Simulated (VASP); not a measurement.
Wanted: the native input for a VASP 6.6.1 run.

```yaml
Task: single point
Functional: PBEsol
Potentials_or_basis: VASP PAW PBE potentials, release 64 (H, Si, C)
Cutoff: 520 eV
k_mesh: 2 × 1 × 1
Occupations: fermi-dirac, width 0.02 eV
Spin: collinear spin, zero start
Dipole_correction: no
Further_INCAR_settings: LREAL = Auto; ALGO = Normal; EDIFF = 1e-06; NBANDS = 128
```

The structure of Si40H16C lies in POSCAR:

```
Si40H16C
1.0
    7.6791800000      0.0000000000      0.0000000000
    0.0000000000     15.3583590000      0.0000000000
    0.0000000000      0.0000000000     19.2555000000
H Si C
16 40 1
Direct
    0.4093920184      0.0000000000      0.0519332139
    0.0906079816      0.0000000000      0.0519332139
    0.9093920184      0.0000000000      0.0519332139
    0.5906079816      0.0000000000      0.0519332139
    0.4093920184      0.2500000163      0.0519332139
    0.0906079816      0.2500000163      0.0519332139
    0.9093920184      0.2500000163      0.0519332139
    0.5906079816      0.2500000163      0.0519332139
    0.4093920184      0.5000000326      0.0519332139
    0.0906079816      0.5000000326      0.0519332139
    0.9093920184      0.5000000326      0.0519332139
    0.5906079816      0.5000000326      0.0519332139
    0.4093920184      0.7499999837      0.0519332139
    0.0906079816      0.7499999837      0.0519332139
    0.9093920184      0.7499999837      0.0519332139
    0.5906079816      0.7499999837      0.0519332139
    0.2500000000      0.0000000000      0.0968814105
    0.7500000000      0.0000000000      0.0968814105
    0.2500000000      0.2500000163      0.0968814105
    0.7500000000      0.2500000163      0.0968814105
    0.2500000000      0.5000000326      0.0968814105
    0.7500000000      0.5000000326      0.0968814105
    0.2500000000      0.7499999837      0.0968814105
    0.7500000000      0.7499999837      0.0968814105
    0.2507080183      0.1252726935      0.1636731843
    0.7500981876      0.1253007564      0.1636654982
    0.2512388041      0.3749493680      0.1692570954
    0.7573493524      0.3744237259      0.1685617616
    0.2461416453      0.6253563939      0.1637408013
    0.7550226717      0.6250284291      0.1645317442
    0.2473129944      0.8748196341      0.1697114591
    0.7556047651      0.8753346630      0.1684843292
    0.0004473134      0.1217537629      0.2309796681
    0.5005056529      0.1224029208      0.2314984810
    0.0043762485      0.3792825132      0.2437974605
    0.5060693980      0.3734881441      0.2382050323
    0.0024022096      0.6245408771      0.2364019111
    0.4989129048      0.6229882372      0.2294264496
   -0.0006732490      0.8737716054      0.2449445613
    0.5040259507      0.8812774854      0.2374237491
    0.0002159085      0.0054051999      0.3092409961
    0.5015707406      0.0061481829      0.3092759991
    0.0013915548      0.2462366585      0.3069246189
    0.5020101105      0.2462274778      0.3076946846
   -0.0047029761      0.5076643279      0.3150443769
    0.5243682268      0.5021782601      0.3038160526
   -0.0123166796      0.7442080889      0.3160196827
    0.4935030824      0.7507901072      0.2995621511
    0.2507959183      0.0322236900      0.3777154579
    0.7510002370      0.0321791540      0.3784630365
    0.2513324339      0.1730573559      0.3391973202
    0.7517848260      0.1726703354      0.3392807769
    0.2742902237      0.5397534984      0.3644216977
    0.7452132910      0.5336204213      0.3866151489
    0.2612492480      0.7103060294      0.3681190309
    0.7231143169      0.6767033509      0.3512596401
    0.3772837725      0.6265354261      0.4103137805
```

The input as run:

INCAR

```
PREC = Accurate ; ENCUT = 520
EDIFF = 1E-6 ; ISMEAR = -1
SIGMA = 0.02 ; LREAL = Auto
LASPH = True ; NELM = 150
ALGO = Normal ; ISIF = 2
LWAVE = False ; LCHARG = False
ISPIN = 2 ; MAGMOM = 0 0 0 0 0 0 0 0 0 0 0 0 0 0 0 0 0 0 0 0 0 0 0 0 0 0 0 0 0 0 0 0 0 0 0 0 0 0 0 0 0 0 0 0 0 0 0 0 0 0 0 0 0 0 0 0 0
LORBIT = 11 ; GGA = PS
NBANDS = 128 ; NCORE = 4
```

KPOINTS

```
Automatic mesh
0
Gamma
  2 1 1
```

Potentials or basis: VASP PAW PBE potentials, release 64 (H, Si, C).

Launch:

```sh
$ cat potpaw_PBE.64/H/POTCAR potpaw_PBE.64/Si/POTCAR potpaw_PBE.64/C/POTCAR > POTCAR
$ mpirun -np 4 vasp_std > vasp.out
```

It gave:

The largest force is 0.596 eV/Å. The band gap on the k mesh is 0.67 eV (least direct gap 0.78 eV), the net moment is 0.00 μB per cell and the valence electrons inside the program's atomic spheres are H 0.57, 0.58 (each value once); Si 1.75, 1.74, 1.68, 1.69, 1.72, 1.65, 1.67, 1.70, 1.66, 1.71, 1.64, 1.61 (each value once); C 2.33.

Caveat: there is no dipole correction, which matters where the two faces differ; the PAW data sets were made with another functional, which shifts forces and pressure a little.

Wall time 24 min on 4 MPI ranks on Oxide Virtual Turin-like Processor (shared host), peak memory 0.88 GiB a rank.
